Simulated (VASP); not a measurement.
# Ag3Os (P-6m2) in VASP: single point with PBE

Aim: the single point of Ag3Os with PBE.

Program: VASP 6.6.1. These are calculated values, not measurements. Logs are shortened: lines on timing, memory, paths and dates and some standing lists are left out, and cuts for length are marked.

## 1. The cell of the first run

The structure is hexagonal, space group P-6m2 (No. 187). The conventional cell has a = 2.750 Å, b = 2.750 Å, c = 10.677 Å, α = 90.00°, β = 90.00°, γ = 120.00°. Within 3.6 Å of Ag (site symmetry 3m) lie 9 Ag at 2.75 to 3.02 Å and 1 Os at 2.77 Å. Within 3.6 Å of Ag (site symmetry -6m2) lie 12 Ag at 2.75 to 3.02 Å. Within 3.6 Å of Os (site symmetry -6m2) lie 6 Os at 2.75 Å and 2 Ag at 2.77 Å.

The cell was generated, and may not be a known phase.

## 2. Single point, PBE

INCAR

```
SYSTEM = Ag3Os
ALGO = Normal
EDIFF = 1E-6
ENCUT = 600
GGA = PE
GGA_COMPAT = .FALSE.
ISIF = 2
ISMEAR = 0
LASPH = .TRUE.
LCHARG = .FALSE.
LREAL = .FALSE.
LWAVE = .FALSE.
NBANDS = 28
NELM = 120
PREC = Accurate
SIGMA = 0.1
```

KPOINTS

```
k-points
0
G
  6 6 2
  0 0 0
```

POSCAR

```
Ag3Os
1.0
    2.7498398142      0.0000000000      0.0000000000
   -1.3749199071      2.3814311354      0.0000000000
    0.0000000000      0.0000000000     10.6772254981
Ag Os
3 1
Direct
    0.6666666667      0.3333333333      0.2598540660
    0.6666666667      0.3333333333      0.7401459340
    0.3333333333      0.6666666667      0.5000000000
    0.6666666667      0.3333333333      0.0000000000
```

Potentials or basis: VASP PAW PBE potentials, release 64 (Ag, Os).

On the command line:

```bash
cat potpaw_PBE.64/Ag/POTCAR potpaw_PBE.64/Os/POTCAR > POTCAR
mpirun -np 1 vasp_std > vasp.out
```

OUTCAR:

```text
SYSTEM = Ag3Os
   EDIFF = 1E-6
   ENCUT = 600
   GGA = PE
   ISIF = 2
   ISMEAR = 0
   LASPH = .TRUE.
   LREAL = .FALSE.
   NELM = 120
   PREC = Accurate

 ion  position               nearest neighbor table
   1  0.667  0.333  0.260-   4 2.77   3 3.02   3 3.02   3 3.02
   2  0.667  0.333  0.740-   4 2.77   3 3.02   3 3.02   3 3.02
   3  0.333  0.667  0.500-   1 3.02   2 3.02   1 3.02   2 3.02   1 3.02   2 3.02
   4  0.667  0.333  0.000-   1 2.77   2 2.77

  LATTYP: Found a hexagonal cell.
 ALAT       =     2.7498398142
 C/A-ratio  =     3.8828536277

  Lattice vectors:

 A1 = (   2.7498398142,   0.0000000000,   0.0000000000)
 A2 = (  -1.3749199071,   2.3814311354,   0.0000000000)
 A3 = (   0.0000000000,   0.0000000000,  10.6772254981)

Analysis of symmetry for initial positions (statically):
=====================================================================
 Subroutine PRICEL returns:
 Original cell was already a primitive cell.

 Routine SETGRP: Setting up the symmetry group for a
 hexagonal supercell.

 Subroutine GETGRP returns: Found 12 space group operations
 (whereof 12 operations were pure point group operations)
 out of a pool of 24 trial point group operations.

The static configuration has the point symmetry D_3h.

Analysis of symmetry for dynamics (positions and initial velocities):
=====================================================================
 Subroutine PRICEL returns:
 Original cell was already a primitive cell.

 Routine SETGRP: Setting up the symmetry group for a
 hexagonal supercell.

 Subroutine GETGRP returns: Found 12 space group operations
 (whereof 12 operations were pure point group operations)
 out of a pool of 24 trial point group operations.

The dynamic configuration has the point symmetry D_3h.

 Subroutine INISYM returns: Found 12 space group operations
 (whereof 12 operations are pure point group operations),
 and found     1 'primitive' translations

----------------------------------------------------------------------------------------

                                     Primitive cell

  volume of cell :      69.9204

  direct lattice vectors                    reciprocal lattice vectors
     2.749839814  0.000000000  0.000000000     0.363657546  0.209957782  0.000000000
    -1.374919907  2.381431135  0.000000000     0.000000000  0.419915565  0.000000000
     0.000000000  0.000000000 10.677225498     0.000000000  0.000000000  0.093657290

  length of vectors
     2.749839814  2.749839814 10.677225498     0.419915565  0.419915565  0.093657290

  position of ions in fractional coordinates (direct lattice)
     0.666666667  0.333333333  0.259854066
     0.666666667  0.333333333  0.740145934
     0.333333333  0.666666667  0.500000000
     0.666666667  0.333333333  0.000000000

  ion indices of the primitive-cell ions
   primitive index   ion index
                 1           1
                 2           2
                 3           3
                 4           4

----------------------------------------------------------------------------------------

 KPOINTS: k-points

Automatic generation of k-mesh.
 Grid dimensions read from file:
 generate k-points for:    6    6    2

 Generating k-lattice:

  Cartesian coordinates                     Fractional coordinates (reciprocal lattice)
     0.060609591  0.034992964  0.000000000     0.166666667  0.000000000  0.000000000
     0.000000000  0.069985927  0.000000000     0.000000000  0.166666667  0.000000000
     0.000000000  0.000000000  0.046828645     0.000000000  0.000000000  0.500000000

  Length of vectors
     0.069985927  0.069985927  0.046828645

  Shift w.r.t. Gamma in fractional coordinates (k-lattice)
     0.000000000  0.000000000  0.000000000

 Subroutine IBZKPT returns following result:
 ===========================================

 Found     14 irreducible k-points:

 Following reciprocal coordinates:
            Coordinates               Weight
  0.000000  0.000000  0.000000      1.000000
  0.166667  0.000000  0.000000      6.000000
  0.333333 -0.000000  0.000000      6.000000
  0.500000  0.000000  0.000000      3.000000
  0.166667  0.166667  0.000000      6.000000
  0.333333  0.166667  0.000000     12.000000
  0.333333  0.333333  0.000000      2.000000
  0.000000  0.000000  0.500000      1.000000
  0.166667  0.000000  0.500000      6.000000
  0.333333 -0.000000  0.500000      6.000000
  0.500000  0.000000  0.500000      3.000000
  0.166667  0.166667  0.500000      6.000000
  0.333333  0.166667  0.500000     12.000000
  0.333333  0.333333  0.500000      2.000000
   k-points           NKPTS =     14   k-points in BZ     NKDIM =     14   number of bands    NBANDS=     28
   number of dos      NEDOS =    301   number of ions     NIONS =      4
   total plane-waves  NPLWV =  51840
   dimension x,y,z NGX =    24 NGY =   24 NGZ =   90
   dimension x,y,z NGXF=    48 NGYF=   48 NGZF=  180
   ions per type =               3   1
   NGX,Y,Z   is equivalent  to a cutoff of  14.51, 14.51, 14.01 a.u.
   NGXF,Y,Z  is equivalent  to a cutoff of  29.02, 29.02, 28.03 a.u.
 SYSTEM =  Ag3Os
   PREC   = accura    normal or accurate (medium, high low for compatibility)
   ISTART =      0    job   : 0-new  1-cont  2-samecut
   ICHARG =      2    charge: 1-file 2-atom 10-const
   ISPIN  =      1    spin polarized calculation?
   LNONCOLLINEAR =      F non collinear calculations
   LSORBIT =      F    spin-orbit coupling
   LASPH  =      T    aspherical Exc in radial PAW
   ENCUT  =  600.0 eV  44.10 Ry    6.64 a.u.   5.49  5.49 21.33*2*pi/ulx,y,z
   NELM   =    120;   NELMIN=  2; NELMDL= -5     # of ELM steps
   EDIFF  = 0.1E-05   stopping-criterion for ELM
   LREAL  =      F    real-space projection
   EDIFFG = 0.1E-04   stopping-criterion for IOM
   NSW    =      0    number of steps for IOM
   IBRION =     -1    ionic relax: 0-MD 1-quasi-New 2-CG
   NFREE  =      0    steps in history (QN), initial steepest desc. (CG)
   ISIF   =      2    stress and relaxation
   ISYM   =      2    0-nonsym 1-usesym 2-fastsym
   POTIM  = 0.5000    time-step for ionic-motion
   TEBEG  =    0.0;   TEEND  =   0.0 temperature during run
   PSTRESS=    0.0 pullay stress
   NELECT =      41.0000    total number of electrons
   NUPDOWN=      -1.0000    fix difference up-down
   EMIN   =  10.00;   EMAX   =-10.00  energy-range for DOS
   EFERMI =   0.00;   METHOD = LEGACY
   ISMEAR =     0;   SIGMA  =   0.10  broadening in eV -4-tet -1-fermi 0-gaus
   EFERMI_NEDOS =   21; number of points for ismear=-14 and -15
   IALGO  =     38    algorithm
   IMIX   =      4    mixing-type and parameters
     AMIX     =   0.40;   BMIX     =  1.00
     AMIX_MAG =   1.60;   BMIX_MAG =  1.00
  volume/ion in A,a.u.               =      17.48       117.96
  Fermi-wavevector in a.u.,A,eV,Ry     =   1.370255  2.589407 25.546295  1.877600
  Thomas-Fermi vector in A             =   2.496058
   LORBIT       =      0    0 simple, 1 ext, 2 COOP (PROOUT), +10 PAW based schemes
   GGA     = PE    functional components
   LHFCALC =     F    Hartree Fock is set to
   AEXX    =    0.0000 exact exchange contribution
   IVDW    =     0    specifies the selected vdW correction
   LEPSILON=     F    determine dielectric tensor
   LRPA    =     F    only Hartree local field effects (RPA)
 non-spin polarized calculation
 Gauss-broadening in eV      SIGMA  =   0.10
  energy-cutoff  :      600.00
  volume of cell :       69.92
 maximum number of plane-waves:      2418
 NGX is ok and might be reduce to    24

 number of electron      40.9999996 magnetization

 Free energy of the ion-electron system (eV)
  ---------------------------------------------------
  ext. energy  EPLUGINS =         0.00000000
  ---------------------------------------------------
  free energy    TOTEN  =       -17.12467812 eV

  energy without entropy =      -17.10696051  energy(sigma->0) =      -17.11581931

 E-fermi :   7.8751     XC(G=0): -12.2087

 val. band max:        7.8605701536   @ k =   0.1667   0.1667   0.5000
 cond. band min:       7.9183946133   @ k =   0.5000   0.0000   0.0000
 fundamental gap:      0.0578244596
 Fermi energy:         7.8751417485

 k-point     1 :       0.0000    0.0000    0.0000
  band No.  band energies     occupation
      1      -0.3257      2.00000
      2       0.4756      2.00000
      3       0.8580      2.00000
      4       1.0802      2.00000
      5       2.0357      2.00000
      6       2.4463      2.00000
[... 20 lines left out ...]
     27      16.0338      0.00000
     28      21.5020      0.00000

 k-point     2 :       0.1667    0.0000    0.0000
  band No.  band energies     occupation
      1       0.5280      2.00000
      2       1.2099      2.00000
      3       1.5250      2.00000
      4       1.6692      2.00000
      5       2.1808      2.00000
      6       2.2945      2.00000
[... 20 lines left out ...]
     27      16.8076      0.00000
     28      21.7608      0.00000

 k-point     3 :       0.3333   -0.0000    0.0000
  band No.  band energies     occupation
      1       1.0011      2.00000
      2       1.4198      2.00000
      3       1.4267      2.00000
      4       1.7674      2.00000
      5       2.0322      2.00000
      6       2.4606      2.00000
[... 20 lines left out ...]
     27      16.6487      0.00000
     28      18.1197      0.00000

 k-point     4 :       0.5000    0.0000    0.0000
  band No.  band energies     occupation
      1       0.7425      2.00000
      2       1.1303      2.00000
      3       1.1955      2.00000
      4       1.4561      2.00000
      5       1.8820      2.00000
      6       2.1717      2.00000
[... 268 lines left out ...]
     27      18.9891      0.00000
     28      19.1690      0.00000

 k-point    13 :       0.3333    0.1667    0.5000
  band No.  band energies     occupation
      1       1.3253      2.00000
      2       1.4984      2.00000
      3       1.7132      2.00000
      4       1.9166      2.00000
      5       2.0638      2.00000
      6       2.3519      2.00000
[... 20 lines left out ...]
     27      15.2897      0.00000
     28      16.3128      0.00000

 k-point    14 :       0.3333    0.3333    0.5000
  band No.  band energies     occupation
      1       1.8697      2.00000
      2       2.0374      2.00000
      3       2.1254      2.00000
      4       2.2237      2.00000
      5       2.2441      2.00000
      6       2.7841      2.00000
[... 20 lines left out ...]
     27      14.0634      0.00000
     28      15.3621      0.00000

------------------------ aborting loop because EDIFF is reached ----------------------------------------

  FORCE on cell =-STRESS in cart. coord.  units (eV):
  Direction    XX          YY          ZZ          XY          YZ          ZX
  --------------------------------------------------------------------------------------
  -------------------------------------------------------------------------------------
  Total        0.0078907      0.0078907     -0.5200456      0.0000000      0.0000000      0.0000000
  in kB        0.1808099      0.1808099    -11.9164856      0.0000000      0.0000000      0.0000000
  external PRESSURE =      -3.8516220 kB  Pullay stress =       0.0000000 kB

 VOLUME and BASIS-vectors are now :
 -----------------------------------------------------------------------------
  energy-cutoff  :      600.00
  volume of cell :       69.92
      direct lattice vectors                 reciprocal lattice vectors
     2.749839814  0.000000000  0.000000000     0.363657546  0.209957782  0.000000000
    -1.374919907  2.381431135  0.000000000     0.000000000  0.419915565  0.000000000
     0.000000000  0.000000000 10.677225498     0.000000000  0.000000000  0.093657290

 POSITION                                       TOTAL-FORCE (eV/Angst)
 -----------------------------------------------------------------------------------
      1.37492      0.79381      2.77452        -0.000000      0.000000      0.041569
      1.37492      0.79381      7.90271        -0.000000      0.000000     -0.041569
     -0.00000      1.58762      5.33861         0.000000     -0.000000      0.000000
      1.37492      0.79381      0.00000         0.000000     -0.000000      0.000000
 -----------------------------------------------------------------------------------
    total drift:                               -0.000000      0.000000      0.000000

  FREE ENERGIE OF THE ION-ELECTRON SYSTEM (eV)
  ---------------------------------------------------
  free  energy   TOTEN  =       -17.1246781244 eV

  energy  without entropy=      -17.1069605052  energy(sigma->0) =      -17.11581931
```

Wall time 40 s (1 thread of Intel Xeon 8481C, shared host); peak memory 0.23 GiB.

Results:

```
Free energy            : -17.1247 eV
Pressure               : -0.4 GPa
Largest force          : 0.042 eV/Å
Band gap on the k mesh : zero (an odd number of electrons rules out a gap without spin polarisation)
```

Forces on the atoms (eV/Å):
```
Ag   0.000  0.000  0.042
Ag   0.000  0.000 -0.042
Ag   0.000  0.000  0.000
Os   0.000  0.000  0.000
```

Stress tensor (GPa, compression positive):
```
 0.02  0.00  0.00
 0.00  0.02  0.00
 0.00  0.00 -1.19
```

Levels at points of the mesh, in eV from the Fermi level:
```tsv
k point	band 18	band 19	band 20	band 21	band 22	band 23
(0.00, 0.00, 0.00)	-3.54	-3.54	-1.61	-1.61	-1.50	1.09
(0.50, 0.00, 0.00)	-0.73	0.04	0.22	1.13	1.50	3.03
(0.00, 0.00, 0.50)	-3.52	-3.15	-2.63	-1.61	-1.61	1.09
(0.50, 0.00, 0.50)	-0.47	0.22	0.26	0.34	1.83	3.03
```

Caveat: the k points lie up to 0.44 Å⁻¹ apart, too coarse for converged energies and pressures of a metal; spin-orbit coupling is left out, which moves the levels of the heavy elements.

The gap in the log of VASP goes by the Fermi energy; the results here count the filled bands.